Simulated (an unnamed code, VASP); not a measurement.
## MgTe: VASP beside the unnamed code

```xyz
2
Lattice="0.0000 3.2320 3.2320 3.2320 0.0000 3.2320 3.2320 3.2320 0.0000" Properties=species:S:1:pos:R:3 pbc="T T T"
Te    1.6160    1.6160    1.6160
Mg    0.0000    0.0000    0.0000
```

Alike in both runs: functional LDA; k mesh 8 × 8 × 8; no spin polarisation.

|  | VASP | unnamed code |
| --- | --- | --- |
| version | VASP 6.6.1 | unnamed code |
| potentials or method | VASP PAW LDA potentials, release 64 (Te, Mg) | unnamed-code PAW |
| plane-wave cutoff (eV) | 600 | 420 |
| occupations | gaussian, width 0.01 eV | fixed |
| valence electrons in the cell | 8 | 26 |
| task | single point | band structure |

|  | VASP | unnamed code | unnamed code less VASP |
| --- | --- | --- | --- |
| gap on the k mesh at the Fermi level (eV) | 2.20 | 2.18 | -0.022 |
| least direct gap on the mesh (eV) | 2.20 | 2.18 | -0.022 |
| pressure (GPa) | -1.6 | -1.6 | +0.05 |

LDA's correlation is that of Perdew and Zunger in VASP and of Perdew and Wang (1992) in the unnamed code. VASP's potentials hold 8 valence electrons a cell and the unnamed code's 26, so a difference there can come from the potentials and not from the codes.

Spin-orbit coupling is off throughout.

Cost of the runs:

|  | VASP | unnamed code |
| --- | --- | --- |
| wall time | not given | 1.4 s |
| run on | 1 core | 2 threads |
| processor | Intel Xeon 6975P-C (Granite Rapids) | AMD EPYC 7R13 (Zen 3) |
| launch command | `mpirun -np 1 vasp_std > vasp.out` | `dft run input.yaml --threads 2 --pin off --max-ram 29491MiB --backend cpu --events-out ev --progress --plain --runs-dir out` |

Each time is that of a single run on a shared host, so it is rough. A run may also have computed things that aren't shown. The unnamed code was a development build. These times show the scale of the cost.
